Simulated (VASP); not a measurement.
# Hf2Zr5B (P4/mmm) in VASP: single point with PBE

Aim: the single point of Hf2Zr5B with PBE.

Everything below comes from runs of VASP 6.6.1. Logs are shortened: lines on timing, memory, paths and dates and some standing lists are left out, and cuts for length are marked.

## 1. The cell of the first run

It takes space group P4/mmm (No. 123, tetragonal). The conventional cell has a = 5.645 Å, b = 5.645 Å, c = 5.652 Å, α = 90.00°, β = 90.00°, γ = 90.00°. Within 3.7 Å of Zr (site symmetry mmm) lie 4 Zr at 2.82 Å and 2 Hf at 2.83 Å. Zr (site symmetry 4/mmm) has 4 Zr at 2.82 Å and 2 B at 2.83 Å within 3.7 Å. Zr (site symmetry 4/mmm) has 6 Zr at 2.82 to 2.83 Å within 3.7 Å. Within 3.7 Å of Zr (site symmetry 4/mmm) lie 4 Hf at 2.82 Å and 2 Zr at 2.83 Å. Hf (site symmetry mmm) has 4 Zr at 2.82 to 2.83 Å and 2 B at 2.82 Å within 3.7 Å. Within 3.7 Å of B (site symmetry 4/mmm) lie 4 Hf at 2.82 Å and 2 Zr at 2.83 Å.

The cell was generated, and may not be a known phase.

## 2. Single point, PBE

Contents of INCAR:

```
SYSTEM = Hf2Zr5B
  ALGO = Normal
  EDIFF = 1E-6
  ENCUT = 500
  GGA = PE
  GGA_COMPAT = .FALSE.
  ISIF = 2
  ISMEAR = 0
  LASPH = .TRUE.
  LCHARG = .TRUE.
  LELF = .TRUE.
  LREAL = .FALSE.
  LVHAR = .TRUE.
  LWAVE = .FALSE.
  NBANDS = 52
  NELM = 120
  PREC = Accurate
  SIGMA = 0.2
```

Contents of KPOINTS:

```
k-points
0
G
  3 3 3
  0 0 0
```

Contents of POSCAR:

```
Hf2Zr5B
1.0
    5.6446048374      0.0000000000      0.0000000000
    0.0000000000      5.6446048374      0.0000000000
    0.0000000000      0.0000000000      5.6519581710
Zr Hf B
5 2 1
Direct
    0.0000000000      0.5000000000      0.5000000000
    0.5000000000      0.0000000000      0.5000000000
    0.5000000000      0.5000000000      0.5000000000
    0.0000000000      0.0000000000      0.5000000000
    0.0000000000      0.0000000000      0.0000000000
    0.0000000000      0.5000000000      0.0000000000
    0.5000000000      0.0000000000      0.0000000000
    0.5000000000      0.5000000000      0.0000000000
```

Potentials or basis: VASP PAW PBE potentials, release 64 (Zr_sv, Hf_pv, B).

On the command line:

```bash
cat potpaw_PBE.64/Zr_sv/POTCAR potpaw_PBE.64/Hf_pv/POTCAR potpaw_PBE.64/B/POTCAR > POTCAR
mpirun -np 1 vasp_std > vasp.out
```

OUTCAR:

```text
SYSTEM = Hf2Zr5B
   EDIFF = 1E-6
   ENCUT = 500
   GGA = PE
   ISIF = 2
   ISMEAR = 0
   LASPH = .TRUE.
   LREAL = .FALSE.
   NELM = 120
   PREC = Accurate

 ion  position               nearest neighbor table
   1  0.000  0.500  0.500-   3 2.82   4 2.82   4 2.82   3 2.82   6 2.83   6 2.83
   2  0.500  0.000  0.500-   3 2.82   4 2.82   3 2.82   4 2.82   7 2.83   7 2.83
   3  0.500  0.500  0.500-   1 2.82   2 2.82   2 2.82   1 2.82   8 2.83   8 2.83
   4  0.000  0.000  0.500-   1 2.82   2 2.82   1 2.82   2 2.82   5 2.83   5 2.83
   5  0.000  0.000  0.000-   6 2.82   7 2.82   6 2.82   7 2.82   4 2.83   4 2.83
   6  0.000  0.500  0.000-   5 2.82   8 2.82   5 2.82   8 2.82   1 2.83   1 2.83
   7  0.500  0.000  0.000-   5 2.82   8 2.82   8 2.82   5 2.82   2 2.83   2 2.83
   8  0.500  0.500  0.000-   6 2.82   7 2.82   7 2.82   6 2.82   3 2.83   3 2.83

  LATTYP: Found a simple tetragonal cell.
 ALAT       =     5.6446048374
 C/A-ratio  =     1.0013027189

  Lattice vectors:

 A1 = (   5.6446048374,   0.0000000000,   0.0000000000)
 A2 = (   0.0000000000,   5.6446048374,   0.0000000000)
 A3 = (   0.0000000000,   0.0000000000,   5.6519581710)

Analysis of symmetry for initial positions (statically):
=====================================================================
 Subroutine PRICEL returns:
 Original cell was already a primitive cell.

 Routine SETGRP: Setting up the symmetry group for a
 simple tetragonal supercell.

 Subroutine GETGRP returns: Found 16 space group operations
 (whereof 16 operations were pure point group operations)
 out of a pool of 16 trial point group operations.

The static configuration has the point symmetry D_4h.

Analysis of symmetry for dynamics (positions and initial velocities):
=====================================================================
 Subroutine PRICEL returns:
 Original cell was already a primitive cell.

 Routine SETGRP: Setting up the symmetry group for a
 simple tetragonal supercell.

 Subroutine GETGRP returns: Found 16 space group operations
 (whereof 16 operations were pure point group operations)
 out of a pool of 16 trial point group operations.

The dynamic configuration has the point symmetry D_4h.

 Subroutine INISYM returns: Found 16 space group operations
 (whereof 16 operations are pure point group operations),
 and found     1 'primitive' translations

[... 93 lines left out ...]
   ISIF   =      2    stress and relaxation
   ISYM   =      2    0-nonsym 1-usesym 2-fastsym
   POTIM  = 0.5000    time-step for ionic-motion
   TEBEG  =    0.0;   TEEND  =   0.0 temperature during run
   PSTRESS=    0.0 pullay stress
   NELECT =      83.0000    total number of electrons
   NUPDOWN=      -1.0000    fix difference up-down
   EMIN   =  10.00;   EMAX   =-10.00  energy-range for DOS
   EFERMI =   0.00;   METHOD = LEGACY
   ISMEAR =     0;   SIGMA  =   0.20  broadening in eV -4-tet -1-fermi 0-gaus
   EFERMI_NEDOS =   21; number of points for ismear=-14 and -15
   IALGO  =     38    algorithm
   IMIX   =      4    mixing-type and parameters
     AMIX     =   0.40;   BMIX     =  1.00
     AMIX_MAG =   1.60;   BMIX_MAG =  1.00
  volume/ion in A,a.u.               =      22.51       151.91
  Fermi-wavevector in a.u.,A,eV,Ry     =   1.264578  2.389705 21.757849  1.599157
  Thomas-Fermi vector in A             =   2.397876
   LORBIT       =      0    0 simple, 1 ext, 2 COOP (PROOUT), +10 PAW based schemes
   GGA     = PE    functional components
   LHFCALC =     F    Hartree Fock is set to
   AEXX    =    0.0000 exact exchange contribution
   IVDW    =     0    specifies the selected vdW correction
   LEPSILON=     F    determine dielectric tensor
   LRPA    =     F    only Hartree local field effects (RPA)
 non-spin polarized calculation
 Gauss-broadening in eV      SIGMA  =   0.20
  energy-cutoff  :      500.00
  volume of cell :      180.08
 maximum number of plane-waves:      4590
 NGX is ok and might be reduce to    42

 number of electron      82.9999996 magnetization

 Free energy of the ion-electron system (eV)
  ---------------------------------------------------
  ext. energy  EPLUGINS =         0.00000000
  ---------------------------------------------------
  free energy    TOTEN  =       -61.19429913 eV

  energy without entropy =      -60.93158870  energy(sigma->0) =      -61.06294391

 E-fermi :   6.6994     XC(G=0): -10.7855

 val. band max:        6.6256506446   @ k =   0.3333   0.0000   0.0000
 cond. band min:       6.7127097091   @ k =   0.3333   0.3333   0.0000
 fundamental gap:      0.0870590645
 Fermi energy:         6.6993881204

 k-point     1 :       0.0000    0.0000    0.0000
  band No.  band energies     occupation
      1     -41.9269      2.00000
      2     -41.6203      2.00000
      3     -41.4698      2.00000
      4     -41.4355      2.00000
      5     -41.2960      2.00000
      6     -24.0208      2.00000
[... 319 lines left out ...]
     51       8.5835      0.00000
     52       9.0383      0.00000

------------------------ aborting loop because EDIFF is reached ----------------------------------------

  FORCE on cell =-STRESS in cart. coord.  units (eV):
  Direction    XX          YY          ZZ          XY          YZ          ZX
  --------------------------------------------------------------------------------------
  -------------------------------------------------------------------------------------
  Total       -0.4523038     -0.4523038     -0.3887429      0.0000000      0.0000000      0.0000000
  in kB       -4.0241563     -4.0241563     -3.4586537      0.0000000      0.0000000      0.0000000
  external PRESSURE =      -3.8356554 kB  Pullay stress =       0.0000000 kB

 VOLUME and BASIS-vectors are now :
 -----------------------------------------------------------------------------
  energy-cutoff  :      500.00
  volume of cell :      180.08
      direct lattice vectors                 reciprocal lattice vectors
     5.644604837  0.000000000  0.000000000     0.177160320  0.000000000  0.000000000
     0.000000000  5.644604837  0.000000000     0.000000000  0.177160320  0.000000000
     0.000000000  0.000000000  5.651958171     0.000000000  0.000000000  0.176929830

 POSITION                                       TOTAL-FORCE (eV/Angst)
 -----------------------------------------------------------------------------------
      0.00000      2.82230      2.82598         0.000000      0.000000      0.000000
      2.82230      0.00000      2.82598         0.000000      0.000000      0.000000
      2.82230      2.82230      2.82598         0.000000      0.000000      0.000000
      0.00000      0.00000      2.82598         0.000000      0.000000      0.000000
      0.00000      0.00000      0.00000         0.000000      0.000000      0.000000
      0.00000      2.82230      0.00000         0.000000      0.000000      0.000000
      2.82230      0.00000      0.00000         0.000000      0.000000      0.000000
      2.82230      2.82230      0.00000         0.000000      0.000000      0.000000
 -----------------------------------------------------------------------------------
    total drift:                                0.000000      0.000000     -0.000000

  FREE ENERGIE OF THE ION-ELECTRON SYSTEM (eV)
  ---------------------------------------------------
  free  energy   TOTEN  =       -61.1942991304 eV

  energy  without entropy=      -60.9315886985  energy(sigma->0) =      -61.06294391
```

stdout:

```text
POSCAR found type information on POSCAR ZrHfB
 POSCAR found :  3 types and       8 ions
 scaLAPACK will be used
 LDA part: xc-table for (Slater+PW92), standard interpolation
 POSCAR, INCAR and KPOINTS ok, starting setup
 FFT: planning ... GRIDC
 FFT: planning ... GRID_SOFT
 FFT: planning ... GRID
 WAVECAR not read
 entering main loop
```

Run time: 1.7 min. Hardware: 1 thread of Intel Xeon 8481C, shared host; peak memory 0.27 GiB.

What came out:

| Item | Value |
| --- | --- |
| Free energy | -61.1943 eV |
| Pressure | -0.4 GPa |
| Band gap on the k mesh | zero (an odd number of electrons rules out a gap without spin polarisation) |

Caveat: the k points lie up to 0.37 Å⁻¹ apart, too coarse for converged energies and pressures of a metal; spin-orbit coupling is left out, which moves the levels of the heavy elements.

The gap in the log of VASP goes by the Fermi energy; the results here count the filled bands.